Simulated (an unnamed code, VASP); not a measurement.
## CdTe in VASP and in the unnamed code

POSCAR

```
CdTe
1.0
    0.0188925545      3.2824478948      3.2824478948
    3.2824478948      0.0188925545      3.2824478948
    3.2824478948      3.2824478948      0.0188925545
Cd Te
1 1
Direct
    0.0005719594      0.0005719594      0.0005719594
    0.2494280406      0.2494280406      0.2494280406
```

The input INCAR.step1:

```
SYSTEM = CdTe
ALGO = Normal ; EDIFF = 1E-4
ENCUT = 520 ; GGA = PE
ISMEAR = 0 ; LASPH = .True.
LCHARG = .False. ; LREAL = .False.
LWAVE = .True. ; NBANDS = 16
NELM = 80 ; PREC = Accurate
SIGMA = 0.01
```

Contents of INCAR.step2:

```
SYSTEM = CdTe
ALGO = Normal ; EDIFF = 1E-7
ENCUT = 520 ; ISIF = 2
ISMEAR = 0 ; ISTART = 1
LASPH = .True. ; LCHARG = .False.
LMIXTAU = .True. ; LREAL = .False.
LWAVE = .False. ; METAGGA = R2SCAN
NBANDS = 16 ; NELM = 80
PREC = Accurate ; SIGMA = 0.01
```

Contents of KPOINTS:

```
k-points
0
Gamma
  6 6 6
  0 0 0
```

Input for the unnamed code:

```yaml
crystal:
  lattice:
    - [0.0188925545, 3.2824478948, 3.2824478948]
    - [3.2824478948, 0.0188925545, 3.2824478948]
    - [3.2824478948, 3.2824478948, 0.0188925545]
  atoms:
    - { symbol: Cd, position: [0.0005719594, 0.0005719594, 0.0005719594] }
    - { symbol: Te, position: [0.2494280406, 0.2494280406, 0.2494280406] }
kpoints:
  mp_grid: { grid: [6, 6, 6] }
  band_path:
    path:
      - [0.0, 0.0, 0.0]
      - [-0.5, -0.5, 0.0]
      - [-0.375, -0.375, 0.25]
      - [-0.375, 0.0, 0.375]
      - [0.0, 0.0, 0.5]
      - [-0.5, -0.25, 0.25]
    npoints: 1
hamiltonian:
  xc: r2scan
scf:
  occupations: { method: fixed }
  n_extra_bands: 4
output:
  forces: true
  stress: true
  eigenvalues: true
```

Change from the starting cell: epitaxial_111 strain -0.5%.

Alike in both runs: task single point; functional r2SCAN; k mesh 6 × 6 × 6; no spin polarisation.

|  | VASP | unnamed code |
| --- | --- | --- |
| version | VASP 6.6.1 | unnamed code |
| potentials or method | VASP PAW PBE potentials, release 64 (Cd, Te) | plane waves, PAW |
| plane-wave cutoff (eV) | 520 | 500 |
| occupations | gaussian, width 0.01 eV | fixed |
| valence electrons in the cell | 18 | 36 |

|  | VASP | unnamed code | unnamed code less VASP |
| --- | --- | --- | --- |
| gap on the k mesh at the Fermi level (eV) | 1.16 | 1.17 | +0.008 |
| pressure (GPa) | 0.3 | 0.2 | -0.10 |
| traceless stress, the component that is largest in VASP (GPa) | -0.12 | -0.12 | +0.001 |

VASP's potentials were made for PBE, not for r2SCAN. VASP's potentials hold 18 valence electrons a cell and the unnamed code's 36, so a difference there can come from the potentials and not from the codes.

Neither program's run includes spin-orbit coupling.

Run times:

- unnamed code: 5.1 s of wall time on 4 threads of an Intel Xeon at 2.7 GHz, started by `dft run input.yaml --threads 4 --pin off --max-ram 4608MiB --backend cpu --events-out ev --progress --plain --runs-dir out`.

Each time is that of a single run on a shared host, so it is rough. A run may also have computed things that aren't shown. The unnamed code was a development build.
